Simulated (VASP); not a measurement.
# NaH (P6_3/mmc) in VASP: elastic constants with PBE

Aim: the elastic constants of NaH with PBE.

All numbers are computed with VASP 6.6.1; they aren't measurements. Logs are shortened: lines on timing, memory, paths and dates and some standing lists are left out, and cuts for length are marked.

## Step 1: The cell of the first run

Symmetry: P6_3/mmc, No. 194, hexagonal system. Conventional cell: a = 3.378 Å, b = 3.378 Å, c = 11.491 Å, α = 90.00°, β = 90.00°, γ = 120.00°. Na (site symmetry 3m) has 6 H at 2.40 to 2.44 Å and 1 Na at 2.94 Å within 3.2 Å. H (site symmetry -3m) has 6 Na at 2.40 Å within 3.2 Å. Within 3.2 Å of H (site symmetry -6m2) lie 6 Na at 2.44 Å.

## Step 2: Elastic constants, PBE

The input, INCAR:

```
SYSTEM = NaH
  ALGO = Normal
  EDIFF = 1E-8
  ENCUT = 500
  GGA = PE
  GGA_COMPAT = .FALSE.
  IBRION = 6
  ISIF = 3
  ISMEAR = 0
  KPAR = 4
  LASPH = .TRUE.
  LCHARG = .FALSE.
  LREAL = .FALSE.
  LWAVE = .FALSE.
  NELM = 120
  NFREE = 2
  NSW = 1
  POTIM = 0.015
  PREC = Accurate
  SIGMA = 0.01
```

The input, KPOINTS:

```
k-points
0
G
  12 12 2
  0 0 0
```

The input, POSCAR:

```
NaH
1.0
    3.3782472877      0.0000000000      0.0000000000
   -1.6891236438      2.9256479714      0.0000000000
    0.0000000000      0.0000000000     11.4910079414
Na H
4 4
Direct
    0.6666666667      0.3333333333      0.8780918730
    0.3333333333      0.6666666667      0.1219081270
    0.3333333333      0.6666666667      0.3780918730
    0.6666666667      0.3333333333      0.6219081270
    0.0000000000      0.0000000000      0.0000000000
    0.0000000000      0.0000000000      0.5000000000
    0.6666666667      0.3333333333      0.2500000000
    0.3333333333      0.6666666667      0.7500000000
```

Potentials or basis: VASP PAW PBE potentials, release 64 (Na_pv, H).

Run with:

```
cat potpaw_PBE.64/Na_pv/POTCAR potpaw_PBE.64/H/POTCAR > POTCAR
mpirun -np 4 vasp_std > vasp.out
```

OUTCAR:

```text
SYSTEM = NaH
   EDIFF = 1E-8
   ENCUT = 500
   GGA = PE
   IBRION = 6
   ISIF = 3
   ISMEAR = 0
   LASPH = .TRUE.
   LREAL = .FALSE.
   NELM = 120
   NFREE = 2
   NSW = 1
   POTIM = 0.015
   PREC = Accurate

 ion  position               nearest neighbor table
   1  0.667  0.333  0.878-
   2  0.333  0.667  0.122-
   3  0.333  0.667  0.378-
   4  0.667  0.333  0.622-
   5  0.000  0.000  0.000-
   6  0.000  0.000  0.500-
   7  0.667  0.333  0.250-
   8  0.333  0.667  0.750-

  LATTYP: Found a hexagonal cell.
 ALAT       =     3.3782472877
 C/A-ratio  =     3.4014703374

  Lattice vectors:

 A1 = (   3.3782472877,   0.0000000000,   0.0000000000)
 A2 = (  -1.6891236438,   2.9256479714,   0.0000000000)
 A3 = (   0.0000000000,   0.0000000000,  11.4910079414)

Analysis of symmetry for initial positions (statically):
=====================================================================
 Subroutine PRICEL returns:
 Original cell was already a primitive cell.

 Routine SETGRP: Setting up the symmetry group for a
 hexagonal supercell.

 Subroutine GETGRP returns: Found 24 space group operations
 (whereof 12 operations were pure point group operations)
 out of a pool of 24 trial point group operations.

The static configuration has the point symmetry D_3d.
 The point group associated with its full space group is D_6h.

Analysis of symmetry for dynamics (positions and initial velocities):
=====================================================================
 Subroutine PRICEL returns:
 Original cell was already a primitive cell.

 Routine SETGRP: Setting up the symmetry group for a
 hexagonal supercell.

 Subroutine GETGRP returns: Found 24 space group operations
 (whereof 12 operations were pure point group operations)
 out of a pool of 24 trial point group operations.

The dynamic configuration has the point symmetry D_3d.
 The point group associated with its full space group is D_6h.

 Subroutine INISYM returns: Found 24 space group operations
 (whereof 12 operations are pure point group operations),
 and found     1 'primitive' translations

----------------------------------------------------------------------------------------

                                     Primitive cell

  volume of cell :     113.5721

  direct lattice vectors                    reciprocal lattice vectors
     3.378247288  0.000000000  0.000000000     0.296011486  0.170902311  0.000000000
    -1.689123644  2.925647971  0.000000000     0.000000000  0.341804622  0.000000000
     0.000000000  0.000000000 11.491007941     0.000000000  0.000000000  0.087024568

  length of vectors
     3.378247288  3.378247288 11.491007941     0.341804622  0.341804622  0.087024568

  position of ions in fractional coordinates (direct lattice)
     0.666666667  0.333333333  0.878091873
     0.333333333  0.666666667  0.121908127
     0.333333333  0.666666667  0.378091873
     0.666666667  0.333333333  0.621908127
     0.000000000  0.000000000  0.000000000
     0.000000000  0.000000000  0.500000000
     0.666666667  0.333333333  0.250000000
     0.333333333  0.666666667  0.750000000

  ion indices of the primitive-cell ions
   primitive index   ion index
                 1           1
                 2           2
                 3           3
                 4           4
                 5           5
                 6           6
                 7           7
                 8           8

----------------------------------------------------------------------------------------

 KPOINTS: k-points

Automatic generation of k-mesh.
 Grid dimensions read from file:
 generate k-points for:   12   12    2

 Generating k-lattice:

[... 80 lines left out ...]
     AMIX     =   0.40;   BMIX     =  1.00
     AMIX_MAG =   1.60;   BMIX_MAG =  1.00
  volume/ion in A,a.u.               =      14.20        95.80
  Fermi-wavevector in a.u.,A,eV,Ry     =   1.073250  2.028149 15.672086  1.151866
  Thomas-Fermi vector in A             =   2.209044
   LORBIT       =      0    0 simple, 1 ext, 2 COOP (PROOUT), +10 PAW based schemes
   GGA     = PE    functional components
   LHFCALC =     F    Hartree Fock is set to
   AEXX    =    0.0000 exact exchange contribution
   IVDW    =     0    specifies the selected vdW correction
   LEPSILON=     F    determine dielectric tensor
   LRPA    =     F    only Hartree local field effects (RPA)
 finite differences with symmetry
 non-spin polarized calculation
 Gauss-broadening in eV      SIGMA  =   0.01
  energy-cutoff  :      500.00
  volume of cell :      113.57
 maximum number of plane-waves:      2904
 NGX is ok and might be reduce to    28
   NGX = 13   NGY = 13   NGZ = 41

--------------------------------------- Ionic step        1  -------------------------------------------

 number of electron      32.0000023 magnetization

 Free energy of the ion-electron system (eV)
  ---------------------------------------------------
  ext. energy  EPLUGINS =         0.00000000
  ---------------------------------------------------
  free energy    TOTEN  =       -20.16712576 eV

  energy without entropy =      -20.16712576  energy(sigma->0) =      -20.16712576

------------------------ aborting loop because EDIFF is reached ----------------------------------------

  FORCE on cell =-STRESS in cart. coord.  units (eV):
  Direction    XX          YY          ZZ          XY          YZ          ZX
  --------------------------------------------------------------------------------------
  -------------------------------------------------------------------------------------
  Total       -0.0542406     -0.0542406     -0.0536176     -0.0000000      0.0000000      0.0000000
  in kB       -0.7651796     -0.7651796     -0.7563914     -0.0000000      0.0000000      0.0000000
  external PRESSURE =      -0.7622502 kB  Pullay stress =       0.0000000 kB
[... 107 lines left out ...]
  FREE ENERGIE OF THE ION-ELECTRON SYSTEM (eV)
  ---------------------------------------------------
  free  energy   TOTEN  =       -20.1635651025 eV

  energy  without entropy=      -20.1635651025  energy(sigma->0) =      -20.16356510

[... ionic steps 4 to 22 ...]

--------------------------------------- Ionic step       23  -------------------------------------------

 number of electron      32.0000023 magnetization

------------------------ aborting loop because EDIFF is reached ----------------------------------------
[... 79 lines left out ...]
--------------------------------------- Ionic step       25  -------------------------------------------

 number of electron      32.0000023 magnetization

 Free energy of the ion-electron system (eV)
  ---------------------------------------------------
  ext. energy  EPLUGINS =         0.00000000
  ---------------------------------------------------
  free energy    TOTEN  =       -20.16687132 eV

  energy without entropy =      -20.16687132  energy(sigma->0) =      -20.16687132

 E-fermi :  -0.9915     XC(G=0):  -7.7453

 val. band max:       -1.1194397598   @ k =   0.2500   0.2500   0.0000
 cond. band min:       2.4055192407   @ k =   0.0000   0.0000   0.0000
 fundamental gap:      3.5249590005
 Fermi energy:        -0.9915149676

 k-point     1 :       0.0000    0.0000    0.0000
  band No.  band energies     occupation
      1     -23.4451      2.00000
      2     -23.3978      2.00000
      3     -23.3475      2.00000
      4     -23.3475      2.00000
      5     -23.3468      2.00000
      6     -23.3305      2.00000
[... 565 lines left out ...]
     20       4.9732      0.00000
     21       6.2225      0.00000

 [... further k-points ...]
[... 5 lines left out ...]
  --------------------------------------------------------------------------------------
  -------------------------------------------------------------------------------------
  Total       -0.0563517     -0.0563517     -0.0561690     -0.0000000      0.0000000     -0.0000000
  in kB       -0.7949616     -0.7949616     -0.7923841     -0.0000000      0.0000000     -0.0000000
  external PRESSURE =      -0.7941024 kB  Pullay stress =       0.0000000 kB
[... 23 lines left out ...]
  FREE ENERGIE OF THE ION-ELECTRON SYSTEM (eV)
  ---------------------------------------------------
  free  energy   TOTEN  =       -20.1668713186 eV

  energy  without entropy=      -20.1668713186  energy(sigma->0) =      -20.16687132

 INTERNAL STRAIN TENSORS FROM STRAINED CELLS
 ============================================

 INTERNAL STRAIN TENSOR FOR ION    1 for displacements in x,y,z  (eV/Angst):
          X           Y           Z          XY          YZ          ZX
  --------------------------------------------------------------------------------
  x     0.00000    -0.00000    -0.00000     0.08275     0.00000     0.64635
  y     0.08546    -0.08662     0.00000     0.00001     0.65303     0.00003
  z     0.61314     0.61223    -0.94081     0.00005    -0.00403    -0.00003

 INTERNAL STRAIN TENSORS FROM DISPLACED ATOMS
 ============================================

 INTERNAL STRAIN TENSOR FOR ION    1 for displacements in x,y,z  (eV/Angst):
          X           Y           Z          XY          YZ          ZX
  --------------------------------------------------------------------------------
  x     0.00000    -0.00000     0.00000     0.08518     0.00000     0.65711
  y     0.08518    -0.08518    -0.00000    -0.00000     0.65711     0.00000
  z     0.61788     0.61788    -0.92846     0.00000     0.00000     0.00000

 INTERNAL STRAIN TENSOR FOR ION    8 for displacements in x,y,z  (eV/Angst):
          X           Y           Z          XY          YZ          ZX
  --------------------------------------------------------------------------------
  x     0.00000    -0.00000    -0.00000     0.05489     0.00000     0.00000
  y     0.05489    -0.05489     0.00000    -0.00000     0.00000     0.00000
  z    -0.00000     0.00000     0.00000     0.00000     0.00000     0.00000

 Eigenvectors and eigenvalues of the dynamical matrix
 ----------------------------------------------------

   1 f  =   27.152319 THz   170.603052 2PiTHz  905.703874 cm-1   112.292918 meV
             X         Y         Z           dx          dy          dz
      1.689124  0.975216 10.090161    -0.000000   -0.000000    0.074915
     -0.000000  1.950432  1.400847    -0.000000    0.000000    0.074915
     -0.000000  1.950432  4.344657    -0.000000   -0.000000   -0.074915
      1.689124  0.975216  7.146351    -0.000000   -0.000000   -0.074915
      0.000000  0.000000  0.000000    -0.000000   -0.000000   -0.699125
      0.000000  0.000000  5.745504    -0.000000   -0.000000    0.699125
      1.689124  0.975216  2.872752     0.000000    0.000000   -0.000000
     -0.000000  1.950432  8.618256     0.000000    0.000000   -0.000000
[... 243 lines left out ...]
  24 f/i=    0.027785 THz     0.174578 2PiTHz    0.926807 cm-1     0.114909 meV
             X         Y         Z           dx          dy          dz
      1.689124  0.975216 10.090161    -0.479291   -0.098325   -0.000000
     -0.000000  1.950432  1.400847    -0.479291   -0.098325   -0.000000
     -0.000000  1.950432  4.344657    -0.479291   -0.098325   -0.000000
      1.689124  0.975216  7.146351    -0.479291   -0.098325   -0.000000
      0.000000  0.000000  0.000000    -0.100883   -0.020696   -0.000000
      0.000000  0.000000  5.745504    -0.100883   -0.020696   -0.000000
      1.689124  0.975216  2.872752    -0.100946   -0.020709   -0.000000
     -0.000000  1.950432  8.618256    -0.100946   -0.020709   -0.000000

--------------------------------------------------------------------------------------------------------

 ELASTIC MODULI CONTR FROM IONIC RELAXATION (kBar)
 Direction    XX          YY          ZZ          XY          YZ          ZX
 --------------------------------------------------------------------------------
 XX          -4.9895     -2.9825      5.9896     -0.0000     -0.0000      0.0000
 YY          -2.9825     -4.9895      5.9896     -0.0000      0.0000     -0.0000
 ZZ           5.9896      5.9896     -9.0002      0.0000     -0.0000     -0.0000
 XY          -0.0000     -0.0000      0.0000     -1.0035     -0.0000      0.0000
 YZ          -0.0000      0.0000     -0.0000     -0.0000    -29.9238     -0.0000
 ZX           0.0000     -0.0000     -0.0000      0.0000     -0.0000    -29.9240
 --------------------------------------------------------------------------------

 TOTAL ELASTIC MODULI (kBar)
 Direction    XX          YY          ZZ          XY          YZ          ZX
 --------------------------------------------------------------------------------
 XX         531.2918    124.6177     41.2619      0.0000     -0.0000      0.0000
 YY         124.6177    531.2918     41.2619      0.0000      0.0000     -0.0000
 ZZ          41.2619     41.2619    663.9391      0.0000     -0.0000     -0.0000
 XY           0.0000      0.0000      0.0000    203.3370     -0.0000      0.0000
 YZ          -0.0000      0.0000     -0.0000     -0.0000    100.0965      0.0000
 ZX           0.0000     -0.0000     -0.0000      0.0000      0.0000    100.0964
 --------------------------------------------------------------------------------
```

Run time: 5.9 min. Hardware: 4 MPI ranks of Intel Xeon 6975P-C (Granite Rapids), shared host; peak memory 0.59 GiB.

What came out:

| Property | Result |
| --- | --- |
| Voigt bulk modulus | 24 GPa |
| Highest phonon frequency at Γ | 906 cm⁻¹ |

Phonon frequencies in cm⁻¹ (negative: imaginary):
```csv
q point,frequencies
"(0.000, 0.000, 0.000)",-1 -1 -1 54 54 92 92 98 98 169 187 253 480 480 498 498 499 541 541 557 557 877 885 906
```

Elastic tensor in Voigt notation (GPa, in the Cartesian axes of the cell as first typed):
```
53 12  4  0  0  0
12 53  4  0  0  0
 4  4 66  0  0  0
 0  0  0 10  0  0
 0  0  0  0 10  0
 0  0  0  0  0 20
```

Clamped-ion elastic tensor (GPa):
```
54 13  3  0  0  0
13 54  3  0  0  0
 3  3 67  0  0  0
 0  0  0 13  0  0
 0  0  0  0 13  0
 0  0  0  0  0 20
```

On the elastic constants: the cell is under a tension of 0.08 GPa (a pressure of −0.08 GPa), the mean of the first three numbers on OUTCAR's first "in kB" line. VASP's IBRION = 6 tables leave the pressure out of the nine constants of the upper-left block (C11, C12, …, C33). This is a convention, and it matters only for a stressed cell: the moduli and the test of stability need the slopes of stress against strain, which include it. So 0.08 GPa was taken from those nine, and the others, such as C44, are unchanged. The table in the OUTCAR excerpt is as VASP printed it.
